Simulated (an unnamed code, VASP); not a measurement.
# One calculation of Ni, two programs

POSCAR

```
Ni
1.0
    0.0000000000      1.7375729330      1.7375729330
    1.7375729330      0.0000000000      1.7375729330
    1.7375729330      1.7375729330      0.0000000000
Ni
1
Direct
    0.0000000000      0.0000000000      0.0000000000
```

Contents of INCAR.step1:

```
PREC = Accurate
ENCUT = 600
EDIFF = 1E-5
ISMEAR = -1
SIGMA = 0.05
LREAL = False
LASPH = True
NELM = 150
ALGO = Normal
LWAVE = True
LCHARG = False
ISPIN = 2
MAGMOM = 1
LORBIT = 11
LMAXMIX = 4
GGA = PE
NBANDS = 15
```

The input INCAR.step2:

```
PREC = Accurate
ENCUT = 600
EDIFF = 1E-6
ISMEAR = -1
SIGMA = 0.05
LREAL = False
LASPH = True
NELM = 150
ALGO = Normal
ISIF = 3
LWAVE = False
LCHARG = False
ISPIN = 2
MAGMOM = 1
LORBIT = 11
LMAXMIX = 4
GGA = PS
LHFCALC = True
AEXX = 0.25
HFSCREEN = 0.207
PRECFOCK = Normal
IBRION = 2
NSW = 60
EDIFFG = -0.01
ISTART = 1
```

KPOINTS

```
Automatic mesh
0
Gamma
  7 7 7
```

input.yaml

```yaml
crystal:
  lattice:
    - [0.0, 1.737572933, 1.737572933]
    - [1.737572933, 0.0, 1.737572933]
    - [1.737572933, 1.737572933, 0.0]
  atoms:
    - { symbol: Ni, position: [0.0, 0.0, 0.0], spin: 1.0 }
hamiltonian:
  xc:
    exchange: hjs_pbesol
    correlation: pbesol
    exx: { coeff: 0.25, omega: 0.207 }
  pseudopotentials: { kind: paw }
magnetization:
  spin_polarized: true
kpoints:
  mp_grid: { grid: [7, 7, 7] }
scf:
  occupations: { method: fermi_dirac, width: 0.05 }
output:
  forces: true
  stress: true
  write_density: true
  write_potential: true
  elf: true
  volumetric_format: npy
relax:
  f_tol: 0.01
  max_steps: 40
  cell: { stress_tol: 0.05 }
```

Alike in both runs: task relaxation of cell and atoms; functional PBEsol-based screened hybrid with a share of 0.25 of exact exchange and HFSCREEN = 0.207; k mesh 7 × 7 × 7; occupations fermi-dirac, width 0.05 eV; collinear spin.

|  | VASP | unnamed code |
| --- | --- | --- |
| version | VASP 6.6.1 | unnamed code |
| potentials or method | VASP PAW PBE potentials, release 64 (Ni) | unnamed-code PAW |
| plane-wave cutoff (eV) | 600 | 420 |
| valence electrons in the cell | 10 | 18 |

|  | VASP | unnamed code | unnamed code less VASP |
| --- | --- | --- | --- |
| gap on the k mesh at the Fermi level, each at its own relaxed structure (eV) | none | none | - |
| net moment per atom (μB) | 0.98 | 0.99 | +0.001 |
| size of the moment on the site where the two differ most (μB) | 0.99 | 1.08 | +0.084 |
| relaxed volume (Å³/atom) | 10.44 | 10.43 | -0.007 |
| relaxed length of the cell vector where the two differ most in proportion (Å) | 2.453 | 2.453 | -0.0005 |

VASP's potentials were made for PBE, not for PBEsol-based screened hybrid. Site moments also hang on the region over which each program counts them. A gap of «none» marks a metal or a gap that the smearing closes. VASP's potentials hold 10 valence electrons a cell and the unnamed code's 18, so a difference there can come from the potentials and not from the codes.

The k mesh is coarse, so the values compare programs but aren't converged. Noted on the unnamed code's run: the magnetic or orbital state may not be the lowest; the plane-wave basis is chosen anew once the cell has moved, so the energies of steps on either side of that aren't comparable.

Run times:

|  | VASP | unnamed code |
| --- | --- | --- |
| wall time | not given | 67 s |
| run on | 1 core | 2 threads |
| processor | virtual AMD Turin | Intel Xeon Platinum 8259CL (Skylake/Cascade Lake) |
| launch command | `mpirun -np 1 vasp_std > vasp.out` | `dft run input.yaml --threads 2 --pin off --max-ram 5632MiB --backend cpu --events-out ev --progress --plain --runs-dir out` |

Each time is that of a single run on a shared host, so it is rough. The unnamed code's time covers its whole relaxation, of 4 steps. The unnamed code was a development build. These times show the scale of the cost.
